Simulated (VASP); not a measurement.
# CsPb2Br5 (I4/mcm) in VASP: notebook, part 2 of 2

VASP 6.6.1. Earlier steps stand in the parts before.

### 3 Single point, PBE

File INCAR:

```
PREC = Accurate ; ENCUT = 520
EDIFF = 1E-6 ; ISMEAR = 0
SIGMA = 0.01 ; LREAL = Auto
LASPH = True ; NELM = 80
ALGO = Normal ; ISIF = 2
LWAVE = False ; LCHARG = False
GGA = PE ; NBANDS = 86
KPAR = 4
```

File KPOINTS:

```
regular mesh
0
Gamma
  4 4 4
```

File POSCAR:

```
CsPb2Br5
1.0
   -4.3030675646      4.3030675646      8.0338669996
    4.3030675646     -4.3030675646      8.0338669996
    4.3030675646      4.3030675646     -8.0338669996
Cs Pb Br
2 4 10
Direct
    0.7500000000      0.7500000000      0.0000000000
    0.2500000000      0.2500000000      0.0000000000
    0.6693170428      0.8306829572      0.5000000000
    0.3306829572      0.1693170428      0.5000000000
    0.8306829572      0.3306829572      0.1613659143
    0.1693170428      0.6693170428      0.8386340857
    0.5000000000      0.5000000000      0.0000000000
    0.0000000000      0.0000000000      0.0000000000
    0.7229439910      0.5299899939      0.5000000000
    0.2770560090      0.4700100061      0.5000000000
    0.0299899939      0.2229439910      0.5000000000
    0.9700100061      0.7770560090      0.5000000000
    0.5299899939      0.0299899939      0.8070460030
    0.4700100061      0.9700100061      0.1929539970
    0.2229439910      0.7229439910      0.1929539970
    0.7770560090      0.2770560090      0.8070460030
```

Potentials or basis: VASP PAW PBE potentials, release 64 (Cs_sv, Pb_d, Br).

Run with:

```console
cat potpaw_PBE.64/Cs_sv/POTCAR potpaw_PBE.64/Pb_d/POTCAR potpaw_PBE.64/Br/POTCAR > POTCAR
mpirun -np 4 vasp_std > vasp.out
```

Wall time 7 min (4 MPI ranks of Intel Xeon 6975P-C (Granite Rapids), shared host); peak memory 1.2 GiB.

The run converged. Its results:

* Free energy: -51.1762 eV
* Pressure: 0.0 GPa
* Largest force: 0.003 eV/Å
* Band gap on the k mesh: 3.08 eV (least direct gap 3.17 eV)

Forces in eV/Å, atoms in the order of the input:
```
Cs   0.000  0.000  0.000
Cs   0.000  0.000  0.000
Pb  -0.001  0.001  0.000
Pb   0.001 -0.001  0.000
Pb  -0.001 -0.001  0.000
Pb   0.001  0.001  0.000
Br   0.000  0.000  0.000
Br   0.000  0.000  0.000
Br  -0.001  0.001  0.002
Br   0.001 -0.001 -0.002
Br   0.001 -0.001  0.002
Br  -0.001  0.001 -0.002
Br  -0.001 -0.001  0.002
Br   0.001  0.001 -0.002
Br   0.001  0.001  0.002
Br  -0.001 -0.001 -0.002
```

Levels at points of the mesh, in eV from the valence-band top:
```csv
k point,band 68,band 69,band 70,band 71,band 72,band 73,band 74,band 75,band 76,band 77
"(0.00, 0.00, 0.00)",-0.50,-0.49,-0.27,-0.27,-0.17,3.09,3.51,3.69,3.79,3.92
"(0.50, 0.00, 0.00)",-0.42,-0.33,-0.33,-0.02,-0.02,3.81,3.81,3.93,3.93,4.10
"(0.50, 0.50, 0.00)",-0.32,-0.29,-0.25,-0.24,-0.23,3.25,3.28,3.84,3.96,4.11
"(0.50, 0.50, 0.50)",-0.38,-0.34,-0.23,-0.23,-0.10,3.08,3.34,3.37,3.87,3.94
```

Caveat: spin-orbit coupling is left out, which moves the levels of the heavy elements.

### 4 Single point, PBE

This run uses another cell than the first one, of 30.32 Å³/atom.

File INCAR:

```
SYSTEM = CsPb2Br5
PREC = Accurate ; ENCUT = 520
EDIFF = 1E-6 ; ISMEAR = 0
SIGMA = 0.01 ; LREAL = Auto
LASPH = .TRUE. ; NELM = 60
ALGO = Normal ; ISIF = 2
LWAVE = .FALSE. ; LCHARG = .FALSE.
GGA = PE ; NBANDS = 86
```

File KPOINTS:

```
regular mesh
0
G
  4 4 4
  0 0 0
```

File POSCAR:

```
CsPb2Br5
1.0
   -4.1526254715      4.1526254715      7.0340791522
    4.1526254715     -4.1526254715      7.0340791522
    4.1526254715      4.1526254715     -7.0340791522
Cs Pb Br
2 4 10
Direct
    0.7500000000      0.7500000000      0.0000000000
    0.2500000000      0.2500000000      0.0000000000
    0.6605729710      0.8394270290      0.5000000000
    0.3394270290      0.1605729710      0.5000000000
    0.8394270290      0.3394270290      0.1788540580
    0.1605729710      0.6605729710      0.8211459420
    0.5000000000      0.5000000000      0.0000000000
    0.0000000000      0.0000000000      0.0000000000
    0.7117867044      0.5117303691      0.5000000000
    0.2882132956      0.4882696309      0.5000000000
    0.0117303691      0.2117867044      0.5000000000
    0.9882696309      0.7882132956      0.5000000000
    0.5117303691      0.0117303691      0.7999436646
    0.4882696309      0.9882696309      0.2000563354
    0.2117867044      0.7117867044      0.2000563354
    0.7882132956      0.2882132956      0.7999436646
```

Potentials or basis: VASP PAW PBE potentials, release 64 (Cs_sv, Pb_d, Br).

Run with:

```console
cat potpaw_PBE.64/Cs_sv/POTCAR potpaw_PBE.64/Pb_d/POTCAR potpaw_PBE.64/Br/POTCAR > POTCAR
mpirun -np 1 vasp_std > vasp.out
```

OUTCAR:

```text
SYSTEM = CsPb2Br5
   PREC = Accurate
   ENCUT = 520
   EDIFF = 1E-6
   ISMEAR = 0
   LREAL = Auto
   LASPH = .TRUE.
   NELM = 60
   ISIF = 2
   GGA = PE

 ion  position               nearest neighbor table
   1  0.750  0.750  0.000-
   2  0.250  0.250  0.000-
   3  0.661  0.839  0.500-   9 2.96  12 2.96   8 3.12   7 3.12  14 3.23  13 3.23  16 3.23  15 3.23
                             4 3.77
   4  0.339  0.161  0.500-  10 2.96  11 2.96   7 3.12   8 3.12  14 3.23  13 3.23  16 3.23  15 3.23
                             3 3.77
   5  0.839  0.339  0.179-  13 2.96  16 2.96   7 3.12   8 3.12   9 3.23  11 3.23  10 3.23  12 3.23
                             6 3.77
[... 1361 lines left out ...]
  Total       12.1343753     12.1343753     12.1072624      0.0000000      0.0000000      0.0000000
  in kB       40.0696211     40.0696211     39.9800901      0.0000000      0.0000000      0.0000000
  external PRESSURE =      40.0397774 kB  Pullay stress =       0.0000000 kB

 VOLUME and BASIS-vectors are now :
 -----------------------------------------------------------------------------
  energy-cutoff  :      520.00
  volume of cell :      485.19
      direct lattice vectors                 reciprocal lattice vectors
    -4.152625472  4.152625472  7.034079152     0.000000000  0.120405754  0.071082510
     4.152625472 -4.152625472  7.034079152     0.120405754  0.000000000  0.071082510
     4.152625472  4.152625472 -7.034079152     0.120405754  0.120405754  0.000000000

 POSITION                                       TOTAL-FORCE (eV/Angst)
 -----------------------------------------------------------------------------------
      0.00000      0.00000     10.55112         0.000000     -0.000000      0.000000
      0.00000      0.00000      3.51704         0.000000     -0.000000      0.000000
      2.81903      1.33360      7.03408         0.005665     -0.005665     -0.000000
      1.33360      2.81903      0.00000        -0.005665      0.005665     -0.000000
     -1.33360      2.81903      7.03408         0.005665      0.005665      0.000000
      5.48622      1.33360      0.00000        -0.005665     -0.005665     -0.000000
[... 8 lines left out ...]
      2.90707     -1.24555      5.08928         0.003450      0.003450     -0.009839
      1.24555      5.39818      1.94480        -0.003450     -0.003450      0.009839
 -----------------------------------------------------------------------------------
    total drift:                               -0.000000     -0.000000      0.000000

  FREE ENERGIE OF THE ION-ELECTRON SYSTEM (eV)
  ---------------------------------------------------
  free  energy   TOTEN  =       -50.1026094171 eV

  energy  without entropy=      -50.1026094171  energy(sigma->0) =      -50.10260942
```

It took 29 min on 1 thread of AMD EPYC (Zen 3), shared host; peak memory 0.85 GiB.

What came out:

* Free energy: -50.1026 eV
* Pressure: 4.0 GPa
* Largest force: 0.011 eV/Å
* Band gap on the k mesh: 2.95 eV (least direct gap 3.09 eV)

Forces in eV/Å, atoms in the order of the input:
```
Cs   0.000  0.000  0.000
Cs   0.000  0.000  0.000
Pb   0.006 -0.006  0.000
Pb  -0.006  0.006  0.000
Pb   0.006  0.006  0.000
Pb  -0.006 -0.006  0.000
Br   0.000  0.000  0.000
Br   0.000  0.000  0.000
Br  -0.003  0.003 -0.010
Br   0.003 -0.003  0.010
Br   0.003 -0.003 -0.010
Br  -0.003  0.003  0.010
Br  -0.003 -0.003 -0.010
Br   0.003  0.003  0.010
Br   0.003  0.003 -0.010
Br  -0.003 -0.003  0.010
```

Caveat: the cell stands under pressure; spin-orbit coupling is left out, which moves the levels of the heavy elements. A k mesh can miss the band edges.

### 5 Summary

```csv
cell,smearing,gap on the mesh (eV),pressure (GPa),largest force (eV/Å)
"a = 10.079 Å, angles 129.4, 129.4, 74.3°, 16 atoms, atomic positions A",gaussian 0.02 eV,3.07,0.0,0.01
"a = 10.078 Å, angles 129.5, 129.5, 74.3°, 16 atoms, atomic positions B",gaussian 0.01 eV,3.08,0.0,-
"a = 9.163 Å, angles 126.1, 126.1, 79.7°, 16 atoms, atomic positions C",gaussian 0.01 eV,2.95,4.0,0.01
```

Alike in all rows: task single point; level PBE; potentials or basis VASP PAW PBE potentials, release 64 (Cs_sv, Pb_d, Br); no spin polarisation; k mesh 4 × 4 × 4; cutoff (eV) 520.

Caveats: spin-orbit coupling is left out, which moves the levels of the heavy elements; the cell stands under pressure (at least some runs).

Absolute energies hang on the potentials; compare differences alone.
